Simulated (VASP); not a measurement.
# MnS (Fm-3m) in VASP: a series of runs

Runs on MnS. Level: PBE. Tasks: single point.

Everything below comes from runs of VASP 6.6.1. Logs are shortened: lines on timing, memory, paths and dates and some standing lists are left out, and cuts for length are marked.

## (1) The cell of the first run

Symmetry: Fm-3m, No. 225, cubic system. Conventional cell: a = 5.224 Å, b = 5.224 Å, c = 5.224 Å, α = 90.00°, β = 90.00°, γ = 90.00°. Mn (site symmetry m-3m) has 6 S at 2.61 Å within 3.4 Å. Within 3.4 Å of S (site symmetry m-3m) lie 6 Mn at 2.61 Å.

## (2) Single point, PBE, collinear spin, ferromagnetic start

Input file INCAR:

```
SYSTEM = MnS
PREC     = Accurate       ! precision mode
ENCUT    = 500            ! plane-wave cutoff, eV
EDIFF    = 1E-6           ! SCF threshold, eV
ISMEAR   = 0              ! smearing method
SIGMA    = 0.05           ! smearing width, eV
LREAL    = .FALSE.        ! projectors in reciprocal space
LASPH    = .TRUE.         ! aspherical terms in the spheres
NELM     = 200            ! most SCF steps
ALGO     = Normal         ! electronic algorithm
ISIF     = 2              ! what is computed and relaxed
LWAVE    = .FALSE.        ! write WAVECAR
LCHARG   = .TRUE.         ! write CHGCAR
ISPIN    = 2              ! spin polarisation
MAGMOM   = 5 0            ! initial moments
LORBIT   = 11             ! projections on sites
LMAXMIX  = 4              ! l up to which the mixer works
GGA      = PE             ! functional
LELF     = .TRUE.         ! ELF
LVHAR    = .TRUE.       
NBANDS   = 20             ! bands
GGA_COMPAT= .FALSE.
```

Input file KPOINTS:

```
Automatic mesh
0
G
  12 12 12
  0 0 0
```

Input file POSCAR:

```
MnS
1.0
    0.0000000000      2.6122498864      2.6122498864
    2.6122498864      0.0000000000      2.6122498864
    2.6122498864      2.6122498864      0.0000000000
Mn S
1 1
Direct
    0.0000000000      0.0000000000      0.0000000000
    0.5000000000      0.5000000000      0.5000000000
```

Potentials or basis: VASP PAW PBE potentials, release 64 (Mn_pv, S).

Run with:

```console
cat potpaw_PBE.64/Mn_pv/POTCAR potpaw_PBE.64/S/POTCAR > POTCAR
mpirun -np 1 vasp_std > vasp.out
```

OUTCAR:

```text
SYSTEM = MnS
   PREC = Accurate
   ENCUT = 500
   EDIFF = 1E-6
   ISMEAR = 0
   LREAL = .FALSE.
   LASPH = .TRUE.
   NELM = 200
   ISIF = 2
   ISPIN = 2
   LORBIT = 11
   GGA = PE

 ion  position               nearest neighbor table
   1  0.000  0.000  0.000-   2 2.61   2 2.61   2 2.61   2 2.61   2 2.61   2 2.61
   2  0.500  0.500  0.500-   1 2.61   1 2.61   1 2.61   1 2.61   1 2.61   1 2.61

  LATTYP: Found a face centered cubic cell.
 ALAT       =     5.2244997728

  Lattice vectors:

 A1 = (   0.0000000000,   2.6122498864,   2.6122498864)
 A2 = (   2.6122498864,   0.0000000000,   2.6122498864)
 A3 = (   2.6122498864,   2.6122498864,   0.0000000000)

Analysis of symmetry for initial positions (statically):
=====================================================================
 Subroutine PRICEL returns:
 Original cell was already a primitive cell.

 Routine SETGRP: Setting up the symmetry group for a
 face centered cubic supercell.

 Subroutine GETGRP returns: Found 48 space group operations
 (whereof 48 operations were pure point group operations)
 out of a pool of 48 trial point group operations.

The static configuration has the point symmetry O_h .

Analysis of symmetry for dynamics (positions and initial velocities):
=====================================================================
 Subroutine PRICEL returns:
 Original cell was already a primitive cell.

 Routine SETGRP: Setting up the symmetry group for a
 face centered cubic supercell.

 Subroutine GETGRP returns: Found 48 space group operations
 (whereof 48 operations were pure point group operations)
 out of a pool of 48 trial point group operations.

The dynamic configuration has the point symmetry O_h .

Analysis of structural, dynamic, and magnetic symmetry:
=====================================================================
 Subroutine PRICEL returns:
 Original cell was already a primitive cell.

 Routine SETGRP: Setting up the symmetry group for a
 face centered cubic supercell.

 Subroutine GETGRP returns: Found 48 space group operations
 (whereof 48 operations were pure point group operations)
 out of a pool of 48 trial point group operations.

The overall configuration has the point symmetry O_h .

 Subroutine INISYM returns: Found 48 space group operations
 (whereof 48 operations are pure point group operations),
 and found     1 'primitive' translations

----------------------------------------------------------------------------------------

                                     Primitive cell

  volume of cell :      35.6512

  direct lattice vectors                    reciprocal lattice vectors
     0.000000000  2.612249886  2.612249886    -0.191405884  0.191405884  0.191405884
     2.612249886  0.000000000  2.612249886     0.191405884 -0.191405884  0.191405884
     2.612249886  2.612249886  0.000000000     0.191405884  0.191405884 -0.191405884

  length of vectors
     3.694279218  3.694279218  3.694279218     0.331524717  0.331524717  0.331524717

  position of ions in fractional coordinates (direct lattice)
     0.000000000  0.000000000  0.000000000
     0.500000000  0.500000000  0.500000000

  ion indices of the primitive-cell ions
   primitive index   ion index
                 1           1
                 2           2

----------------------------------------------------------------------------------------

 KPOINTS: Automatic mesh

Automatic generation of k-mesh.
 Grid dimensions read from file:
 generate k-points for:   12   12   12

 Generating k-lattice:

  Cartesian coordinates                     Fractional coordinates (reciprocal lattice)
    -0.015950490  0.015950490  0.015950490     0.083333333  0.000000000  0.000000000
     0.015950490 -0.015950490  0.015950490     0.000000000  0.083333333  0.000000000
     0.015950490  0.015950490 -0.015950490     0.000000000  0.000000000  0.083333333

  Length of vectors
     0.027627060  0.027627060  0.027627060

  Shift w.r.t. Gamma in fractional coordinates (k-lattice)
     0.000000000  0.000000000  0.000000000

 Subroutine IBZKPT returns following result:
 ===========================================

 Found     72 irreducible k-points:

 Following reciprocal coordinates:
            Coordinates               Weight
  0.000000  0.000000  0.000000      1.000000
  0.083333  0.000000  0.000000      8.000000
  0.166667  0.000000  0.000000      8.000000
  0.250000  0.000000  0.000000      8.000000
  0.333333  0.000000  0.000000      8.000000
  0.416667  0.000000  0.000000      8.000000
[... 16 lines left out ...]
  0.500000  0.166667  0.000000     24.000000
 -0.416667  0.166667  0.000000     24.000000
 [... further k-points ...]
   k-points           NKPTS =     72   k-points in BZ     NKDIM =     72   number of bands    NBANDS=     20
   number of dos      NEDOS =    301   number of ions     NIONS =      2
   total plane-waves  NPLWV =  21952
   dimension x,y,z NGX =    28 NGY =   28 NGZ =   28
   dimension x,y,z NGXF=    56 NGYF=   56 NGZF=   56
   ions per type =               1   1
   NGX,Y,Z   is equivalent  to a cutoff of  12.60, 12.60, 12.60 a.u.
   NGXF,Y,Z  is equivalent  to a cutoff of  25.20, 25.20, 25.20 a.u.
 SYSTEM =  MnS
   PREC   = accura    normal or accurate (medium, high low for compatibility)
   ISTART =      0    job   : 0-new  1-cont  2-samecut
   ICHARG =      2    charge: 1-file 2-atom 10-const
   ISPIN  =      2    spin polarized calculation?
   LNONCOLLINEAR =      F non collinear calculations
   LSORBIT =      F    spin-orbit coupling
   LASPH  =      T    aspherical Exc in radial PAW
   ENCUT  =  500.0 eV  36.75 Ry    6.06 a.u.   6.74  6.74  6.74*2*pi/ulx,y,z
   NELM   =    200;   NELMIN=  2; NELMDL= -5     # of ELM steps
   EDIFF  = 0.1E-05   stopping-criterion for ELM
   LREAL  =      F    real-space projection
   EDIFFG = 0.1E-04   stopping-criterion for IOM
   NSW    =      0    number of steps for IOM
   IBRION =     -1    ionic relax: 0-MD 1-quasi-New 2-CG
   NFREE  =      0    steps in history (QN), initial steepest desc. (CG)
   ISIF   =      2    stress and relaxation
   ISYM   =      2    0-nonsym 1-usesym 2-fastsym
   POTIM  = 0.5000    time-step for ionic-motion
   TEBEG  =    0.0;   TEEND  =   0.0 temperature during run
   PSTRESS=    0.0 pullay stress
   NELECT =      19.0000    total number of electrons
   NUPDOWN=      -1.0000    fix difference up-down
   EMIN   =  10.00;   EMAX   =-10.00  energy-range for DOS
   EFERMI =   0.00;   METHOD = LEGACY
   ISMEAR =     0;   SIGMA  =   0.05  broadening in eV -4-tet -1-fermi 0-gaus
   EFERMI_NEDOS =   21; number of points for ismear=-14 and -15
   IALGO  =     38    algorithm
   IMIX   =      4    mixing-type and parameters
     AMIX     =   0.40;   BMIX     =  1.00
     AMIX_MAG =   1.60;   BMIX_MAG =  1.00
  volume/ion in A,a.u.               =      17.83       120.29
  Fermi-wavevector in a.u.,A,eV,Ry     =   1.327297  2.508227 23.969605  1.761716
  Thomas-Fermi vector in A             =   2.456619
   LORBIT       =     11    0 simple, 1 ext, 2 COOP (PROOUT), +10 PAW based schemes
   GGA     = PE    functional components
   LHFCALC =     F    Hartree Fock is set to
   AEXX    =    0.0000 exact exchange contribution
   IVDW    =     0    specifies the selected vdW correction
   LEPSILON=     F    determine dielectric tensor
   LRPA    =     F    only Hartree local field effects (RPA)
 spin polarized calculation
 Gauss-broadening in eV      SIGMA  =   0.05
  energy-cutoff  :      500.00
  volume of cell :       35.65
 maximum number of plane-waves:       934
   NGX = 13   NGY = 13   NGZ = 13

 number of electron      18.9999987 magnetization       4.7747083

 Free energy of the ion-electron system (eV)
  ---------------------------------------------------
  ext. energy  EPLUGINS =         0.00000000
  ---------------------------------------------------
  free energy    TOTEN  =       -14.05640440 eV

  energy without entropy =      -14.05522770  energy(sigma->0) =      -14.05581605

 E-fermi :   6.5381     XC(G=0): -10.5946

 val. band max:        6.5157211211   @ k =   0.5000   0.0833   0.0000
 cond. band min:       6.5557426193   @ k =   0.4167   0.0833   0.0000
 fundamental gap:      0.0400214981
 Fermi energy:         6.5380516843

 spin component 1

 k-point     1 :       0.0000    0.0000    0.0000
  band No.  band energies     occupation
      1     -44.1862      1.00000
      2     -44.1862      1.00000
      3     -44.1862      1.00000
      4      -7.9708      1.00000
      5       3.1444      1.00000
      6       3.1444      1.00000
[... 12 lines left out ...]
     19      18.2784      0.00000
     20      18.6081      0.00000
[... 507 lines left out ...]
 k-point    24 :      -0.4167    0.1667    0.0000
  band No.  band energies     occupation
      1     -44.1931      1.00000
      2     -44.1887      1.00000
      3     -44.1877      1.00000
      4      -6.5820      1.00000
      5      -0.0967      1.00000
      6       1.5861      1.00000
[... 12 lines left out ...]
     19      20.3138      0.00000
     20      21.8074      0.00000

 [... further k-points ...]

 spin component 2

 k-point     1 :       0.0000    0.0000    0.0000
  band No.  band energies     occupation
      1     -39.6117      1.00000
      2     -39.6117      1.00000
      3     -39.6117      1.00000
      4      -7.6625      1.00000
      5       4.9172      1.00000
      6       4.9172      1.00000
[... 12 lines left out ...]
     19      19.3226      0.00000
     20      20.3395      0.00000
[... 507 lines left out ...]
 k-point    24 :      -0.4167    0.1667    0.0000
  band No.  band energies     occupation
      1     -39.6212      1.00000
      2     -39.6150      1.00000
      3     -39.6135      1.00000
      4      -6.3462      1.00000
      5       0.6017      1.00000
      6       2.7258      1.00000
[... 12 lines left out ...]
     19      21.2558      0.00000
     20      22.3473      0.00000

 [... further k-points ...]

------------------------ aborting loop because EDIFF is reached ----------------------------------------

  FORCE on cell =-STRESS in cart. coord.  units (eV):
  Direction    XX          YY          ZZ          XY          YZ          ZX
  --------------------------------------------------------------------------------------
  -------------------------------------------------------------------------------------
  Total       -0.6520252     -0.6520252     -0.6520252      0.0000000     -0.0000000      0.0000000
  in kB      -29.3022392    -29.3022392    -29.3022392      0.0000000     -0.0000000      0.0000000
  external PRESSURE =     -29.3022392 kB  Pullay stress =       0.0000000 kB

 VOLUME and BASIS-vectors are now :
 -----------------------------------------------------------------------------
  energy-cutoff  :      500.00
  volume of cell :       35.65
      direct lattice vectors                 reciprocal lattice vectors
     0.000000000  2.612249886  2.612249886    -0.191405884  0.191405884  0.191405884
     2.612249886  0.000000000  2.612249886     0.191405884 -0.191405884  0.191405884
     2.612249886  2.612249886  0.000000000     0.191405884  0.191405884 -0.191405884

 POSITION                                       TOTAL-FORCE (eV/Angst)
 -----------------------------------------------------------------------------------
      0.00000      0.00000      0.00000        -0.000000      0.000000      0.000000
      2.61225      2.61225      2.61225         0.000000     -0.000000     -0.000000
 -----------------------------------------------------------------------------------
    total drift:                               -0.000000      0.000000      0.000000

  FREE ENERGIE OF THE ION-ELECTRON SYSTEM (eV)
  ---------------------------------------------------
  free  energy   TOTEN  =       -14.0564043982 eV

  energy  without entropy=      -14.0552276963  energy(sigma->0) =      -14.05581605

 total charge

# of ion       s       p       d       tot
------------------------------------------
    1        0.214   6.160   4.922  11.296
    2        1.327   2.403   0.000   3.729
--------------------------------------------------
tot          1.540   8.563   4.922  15.025

 magnetization (x)

# of ion       s       p       d       tot
------------------------------------------
    1        0.052   0.039   4.206   4.296
    2        0.027   0.090   0.000   0.117
--------------------------------------------------
tot          0.078   0.129   4.206   4.413
```

It took 69 s on 1 thread of Intel Xeon (Emerald Rapids), shared host; peak memory 0.22 GiB.

What came out:

| Quantity | Value |
| --- | --- |
| Free energy | -14.0564 eV |
| Pressure | -2.9 GPa |
| Net moment | 4.77 μB per cell |
| Site moments | Mn +4.30; S +0.12 μB |
| Valence electrons inside the program's atomic spheres | Mn 11.30; S 3.73 |

Levels at points of the mesh, in eV from the Fermi level:
Spin up:
```csv
k point,band 8,band 9,band 10,band 11,band 12,band 13,band 14,band 15,band 16,band 17
"(0.00, 0.00, 0.00)",-3.29,-3.29,-1.85,-1.85,-1.85,1.65,8.58,8.58,8.58,10.61
"(0.50, 0.00, 0.00)",-2.89,-2.89,-2.51,0.36,0.36,2.82,5.38,5.38,8.38,12.17
"(0.50, 0.50, 0.00)",-3.44,-3.05,-2.76,-2.76,-2.29,0.83,5.45,10.07,11.84,11.84
```
Spin down:
| k point | band 5 | band 6 | band 7 | band 8 | band 9 | band 10 |
| --- | --- | --- | --- | --- | --- | --- |
| (0.00, 0.00, 0.00) | -1.62 | -1.62 | -1.62 | 0.35 | 0.35 | 0.35 |
| (0.50, 0.00, 0.00) | -6.29 | -3.30 | -3.30 | 1.29 | 1.29 | 1.48 |
| (0.50, 0.50, 0.00) | -5.48 | -3.12 | -3.12 | -0.74 | 0.80 | 1.53 |

Caveat: a cell with one magnetic atom can't hold antiferromagnetic order, which such compounds often take; semilocal functionals often make such compounds metallic where correlation or magnetic order opens a gap, which also shifts bond lengths. With open d or f shells a metallic result of PBE can be an artefact of self-interaction; +U or a hybrid may open a gap.

(Part 1 of 2 ends here.)
